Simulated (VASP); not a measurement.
## C: elastic constants with PBEsol

Crystal: C.

```
C
1.0
     0.00000    1.77173    1.77173
     1.77173    0.00000    1.77173
     1.77173    1.77173    0.00000
C
2
Direct
  0.50000 0.50000 0.50000
  0.75000 0.75000 0.75000
```

```json
{"Program": "VASP 6.6.1", "Task": "elastic constants", "Functional": "PBEsol", "Potentials or basis": "VASP PAW PBE potentials, release 64 (C)", "Cutoff": "600 eV", "k mesh": "10 × 10 × 10", "Occupations": "gaussian, width 0.01 eV", "Spin": "no spin polarisation", "Dipole correction": "no", "Ions in elastic constants": "relaxed", "Further INCAR settings": "ALGO = Normal; EDIFF = 1e-08; IBRION = 6; POTIM = 0.015; NSW = 1; ISIF = 3"}
```

```yaml
Elastic_constants_C11_C12_C44: 1090, 153, 587 GPa
Voigt_bulk_modulus: 465 GPa
Highest_phonon_frequency_at_Γ: 1321 cm⁻¹
```

Phonon frequencies in cm⁻¹ (negative: imaginary):
```
              q point           frequencies
(0.000, 0.000, 0.000)  0 0 0 1321 1321 1321
```

Elastic tensor in Voigt notation (GPa, in the Cartesian axes of the cell as first typed):
```
1090  153  153    0    0    0
 153 1090  153    0    0    0
 153  153 1090    0    0    0
   0    0    0  587    0    0
   0    0    0    0  587    0
   0    0    0    0    0  587
```

Clamped-ion elastic tensor (GPa):
```
1090  153  153    0    0    0
 153 1090  153    0    0    0
 153  153 1090    0    0    0
   0    0    0  595    0    0
   0    0    0    0  595    0
   0    0    0    0    0  595
```

Wall time 63 s on 1 thread of Intel(R) Xeon(R) 6975P-C (Granite Rapids), with other jobs on the host, peak memory 0.16 GiB.

Pressure term: the cell is under a pressure of 4.5 GPa, the mean of the first three numbers on the first "in kB" line of OUTCAR. VASP's IBRION = 6 tables leave the pressure out of the nine constants of the upper-left block (C11, C12, …, C33). This is a convention, and it matters only for a stressed cell: the moduli and the test of stability need the slopes of stress against strain, which include it. So 4.5 GPa was added to those nine, and the others, such as C44, are unchanged. That makes C11 1090 GPa in place of 1086, and the Voigt bulk modulus 465 GPa in place of 461.

Caveat: the cell is under stress, which shifts elastic constants; the PAW data sets were made with another functional, which shifts forces and pressure a little.
